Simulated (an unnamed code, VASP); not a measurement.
**Rh in VASP and in the unnamed code**

```
Rh
1.0
     2.62660    0.00000    0.00000
    -1.31330    2.10463    0.00000
     0.00000    0.00000    9.68754
Rh
4
Direct
  0.00000 0.00000 0.00000
  0.33333 0.66667 0.25000
  0.00000 0.00000 0.50000
  0.66667 0.33333 0.75000
```

Change from the starting cell: strain +e along x and -e along y +0.0367, strain +e along z and -e/2 along x and y +0.1100.

Alike in both runs: task single point; functional PBEsol; k mesh 18 × 18 × 6; occupations gaussian, width 0.15 eV; no spin polarisation.

|  | VASP | unnamed code |
| --- | --- | --- |
| version | VASP 6.6.1 | unnamed code |
| potentials or method | VASP PAW PBE potentials, release 64 (Rh_pv) | scalar-relativistic, plane waves, PAW |
| plane-wave cutoff (eV) | 520 | 420 |
| valence electrons in the cell | 60 | 68 |

```csv
,VASP,unnamed code,unnamed code less VASP
gap on the k mesh at the Fermi level (eV),none,none,-
pressure (GPa),15.3,15.4,+0.07
"traceless stress, the component that is largest in VASP (GPa)",-42.22,-42.26,-0.039
rms of the force components (eV/Å),0.028,0.028,-0.0003
```

VASP's potentials were made for PBE, not for PBEsol, and the unnamed code warns of the same on its side. Atom by atom the forces differ by 0.000 eV/Å (rms over components). A gap of «none» marks a metal or a gap that the smearing closes. The functional is the same, so the differences come from potentials, cutoffs and numerics. VASP's potentials hold 60 valence electrons a cell and the unnamed code's 68, so a difference there can come from the potentials and not from the codes.

Run times:

|  | VASP | unnamed code |
| --- | --- | --- |
| wall time | not given | 21 s |
| run on | 1 core | 2 threads |
| processor | Intel Xeon Platinum 8488C (Sapphire Rapids) | Arm Neoverse V1 |
| launch command | `mpirun -np 1 vasp_std > vasp.out` | `dft run input.yaml --threads 2 --pin off --max-ram 4096MiB --backend cpu --events-out ev --progress --plain --runs-dir out` |

Each run was timed once on a shared host, so it is rough. A time includes anything else that the run computed. The unnamed code was a development build.
